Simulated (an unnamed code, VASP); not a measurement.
**NiBiI3 in VASP and in the unnamed code**

INCAR

```
  PREC = Accurate
  ENCUT = 600
  EDIFF = 1E-6
  ISMEAR = 1
  SIGMA = 0.2585
  LREAL = False
  LASPH = True
  NELM = 120
  ALGO = Normal
  ISIF = 2
  LWAVE = False
  LCHARG = False
  GGA = PE
  NBANDS = 57
  GGA_COMPAT = False
```

KPOINTS

```
Automatic mesh
0
Gamma
  5 5 5
```

POSCAR

```
NiBiI3
1.0
    7.6964620000      0.0000000000      0.0000000000
   -3.8482310000      6.6653330000      0.0000000000
    0.0000000000      0.0000000000      6.4236950000
Bi Ni I
2 2 6
Direct
    0.3333000000      0.6667000000      0.7500000000
    0.6666000000      0.3333000000      0.2500000000
    0.0000000000      0.0000000000      0.0000000000
    0.0000000000      0.0000000000      0.5000000000
    0.1575200000      0.3150400000      0.2500000000
    0.8424800000      0.1575200000      0.7500000000
    0.6849600000      0.8424800000      0.2500000000
    0.8424800000      0.6849600000      0.7500000000
    0.1575200000      0.8424800000      0.2500000000
    0.3150400000      0.1575200000      0.7500000000
```

Input for the unnamed code:

```yaml
crystal:
  lattice:
    - [7.696462, 0.0, 0.0]
    - [-3.848231, 6.665333, 0.0]
    - [0.0, 0.0, 6.423695]
  atoms:
    - { symbol: Bi, position: [0.3333, 0.6667, 0.75] }
    - { symbol: Bi, position: [0.6666, 0.3333, 0.25] }
    - { symbol: Ni, position: [0.0, 0.0, 0.0] }
    - { symbol: Ni, position: [0.0, 0.0, 0.5] }
    - { symbol: I, position: [0.15752, 0.31504, 0.25] }
    - { symbol: I, position: [0.84248, 0.15752, 0.75] }
    - { symbol: I, position: [0.68496, 0.84248, 0.25] }
    - { symbol: I, position: [0.84248, 0.68496, 0.75] }
    - { symbol: I, position: [0.15752, 0.84248, 0.25] }
    - { symbol: I, position: [0.31504, 0.15752, 0.75] }
  symmetry: { tolerance: 0.0003 }
kpoints:
  mp_grid: { grid: [5, 5, 5], shift: [0, 0, 0] }
  band_path:
    path:
      - [0.0, 0.0, 0.0]
      - [0.49999996, 5.0e-08, 0.0]
      - [0.33333331, 0.33333341, 0.0]
      - [0.0, 0.0, 0.0]
      - [0.0, 0.0, 0.5]
      - [0.49999996, 5.0e-08, 0.5]
      - [0.33333331, 0.33333341, 0.5]
      - [0.0, 0.0, 0.5]
      - [0.49999996, 5.0e-08, 0.5]
      - [0.49999996, 5.0e-08, 0.0]
      - [0.33333331, 0.33333341, 0.5]
    npoints: 6
magnetization:
  spin_polarized: false
scf:
  occupations: { method: cold, width: 0.2585 }
  lower_state_search: "off"
  max_iter: 200
hamiltonian:
  pseudopotentials: { kind: paw }
  xc: pbe
basis:
  ecutwfc: 420
  fft_grid_basis: typed
output:
  forces: true
  stress: true
  eigenvalues: true
  bader: true
  populations: true
  elf: true
  write_potential: true
  volumetric_format: npy
  dos:
    e_range: [-12, 8]
    de: 0.05
    projected: { site_lists: { Bi: [Bi], I: [I], Ni: [Ni] } }
checkpoint:
  read: saved_state
```

Alike in both runs: task single point; functional PBE; k mesh 5 × 5 × 5; no spin polarisation.

|  | VASP | unnamed code |
| --- | --- | --- |
| version | VASP 6.6.1 | unnamed code |
| potentials or method | VASP PAW PBE potentials, release 64 (Bi_d, Ni, I) | PAW plane waves |
| plane-wave cutoff (eV) | 600 | 420 |
| occupations | methfessel-paxton of order 1, width 0.2585 eV | cold, width 0.2585 eV |
| valence electrons in the cell | 92 | 168 |

The unnamed code gave:

* pressure (GPa): -1.1
* traceless stress, the component that is largest in VASP (GPa): 0.48
* rms of the force components (eV/Å): 0.257

Question: Estimate VASP's values.

Answer: Pressure (GPa): -1.1; traceless stress, the component that is largest in VASP (GPa): 0.48; rms of the force components (eV/Å): 0.261.

Atom by atom the forces differ by 0.004 eV/Å (rms over components). VASP's potentials hold 92 valence electrons a cell and the unnamed code's 168, so a difference there can come from the potentials and not from the codes. The unnamed code's warnings: structure snapped to symmetry.

Spin-orbit coupling is off throughout.
